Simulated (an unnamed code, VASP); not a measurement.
**One calculation of Ti, two programs**

File POSCAR:

```
Ti
1.0
   -1.6177493473      1.6177493473      1.6420761524
    1.6177493473     -1.6177493473      1.6420761524
    1.6177493473      1.6177493473     -1.6420761524
Ti
1
Direct
    0.0000000000      0.0000000000      0.0000000000
```

File INCAR.step1:

```
PREC = Accurate
ENCUT = 520
ISMEAR = -1
SIGMA = 0.05
LREAL = F
LASPH = T
NELM = 100
NBANDS = 12
GGA = PE
ALGO = Normal
EDIFF = 1E-4
LWAVE = T
LCHARG = F
```

File INCAR.step2:

```
PREC = Accurate
ENCUT = 520
EDIFF = 1E-8
ISMEAR = -1
SIGMA = 0.05
LREAL = F
LASPH = T
NELM = 100
ALGO = Normal
ISIF = 2
LWAVE = F
LCHARG = F
METAGGA = R2SCAN
LMIXTAU = T
LEFG = T
NBANDS = 12
ISTART = 1
```

Contents of KPOINTS:

```
Automatic mesh
0
Gamma
  18 18 18
```

Input for the unnamed code:

```yaml
crystal:
  lattice:
    - [-1.6177493473, 1.6177493473, 1.6420761524]
    - [1.6177493473, -1.6177493473, 1.6420761524]
    - [1.6177493473, 1.6177493473, -1.6420761524]
  atoms:
    - { symbol: Ti, position: [0.0, 0.0, 0.0] }
kpoints:
  mp_grid: { grid: [18, 18, 18] }
scf:
  occupations: { method: fermi_dirac, width: 0.05 }
hamiltonian:
  xc: r2scan
  pseudopotentials: { kind: all_electron, datasets: crystal }
output:
  forces: true
  stress: true
  eigenvalues: true
  efg: { contact_densities: true }
```

Change from the starting cell: z stretched by +1 % at fixed volume, crystal datasets.

Alike in both runs: task electric field gradients; functional r2SCAN; k mesh 18 × 18 × 18; occupations fermi-dirac, width 0.05 eV; no spin polarisation.

|  | VASP | unnamed code |
| --- | --- | --- |
| version | VASP 6.6.1 | unnamed code |
| potentials or method | VASP PAW PBE potentials, release 64 (Ti_sv), cutoff 520 eV | all-electron PAW with datasets made for the crystal, scalar-relativistic |

|  | VASP | unnamed code | unnamed code less VASP |
| --- | --- | --- | --- |
| pressure (GPa) | 0.5 | 0.1 | -0.41 |
| traceless stress, the component that is largest in VASP (GPa) | 0.24 | 0.24 | -0.002 |
| size of Vzz on the site where it differs most (V/Å²) | 0.2 | 0.2 | -0.05 |

VASP's potentials were made for PBE, not for r2SCAN. The unnamed code ran all-electron here, and VASP with PAW potentials.

Cost of the runs:

|  | unnamed code | VASP |
| --- | --- | --- |
| wall time | 19 s | not given |
| run on | 1 thread | 1 core |
| processor | Arm Neoverse V2 | Intel Xeon Platinum 8488C (Sapphire Rapids) |
| launch command | `dft run input.yaml --threads 1 --pin off --max-ram 2048MiB --backend cpu --events-out ev --progress --plain --runs-dir out` | `mpirun -np 1 vasp_std > vasp.out` |

Each run was timed once on a shared host, so it is rough. A run may also have computed things that aren't shown. The unnamed code was a development build.
